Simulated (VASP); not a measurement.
A run of VASP 6.6.1 is set up as follows.

The input INCAR:

```
PREC = Accurate
ENCUT = 600
EDIFF = 1E-6
ISMEAR = -1
SIGMA = 0.1
LREAL = False
LASPH = True
NELM = 120
ALGO = Normal
ISIF = 2
LWAVE = False
LCHARG = False
GGA = PE
NBANDS = 10
GGA_COMPAT = False
```

The input KPOINTS:

```
regular mesh
0
Gamma
  13 13 13
```

Contents of POSCAR:

```
MgC
1.0
    0.0000000000      2.2146370000      2.2146370000
    2.2146370000      0.0000000000      2.2146370000
    2.2146370000      2.2146370000      0.0000000000
Mg C
1 1
Direct
    0.0000000000      0.0000000000      0.0000000000
    0.2500000000      0.2500000000      0.2500000000
```

Potentials or basis: VASP PAW PBE potentials, release 64 (Mg, C).

Command:

```bash
$ cat potpaw_PBE.64/Mg/POTCAR potpaw_PBE.64/C/POTCAR > POTCAR
$ mpirun -np 1 vasp_std > vasp.out
```

**Question.** Predict the band gap on the k mesh.

**Answer.** Zero (bands 3 and 4 overlap by 2.23 eV).

**Question.** Estimate the pressure.

**Answer.** 59.7 GPa.

Caveat: the cell stands under pressure.

Run time: the PBE single point behind this (2 atoms in its input) took 23 s of wall time on one MPI rank of Intel Xeon (Emerald Rapids). The host was shared, so the time is rough.
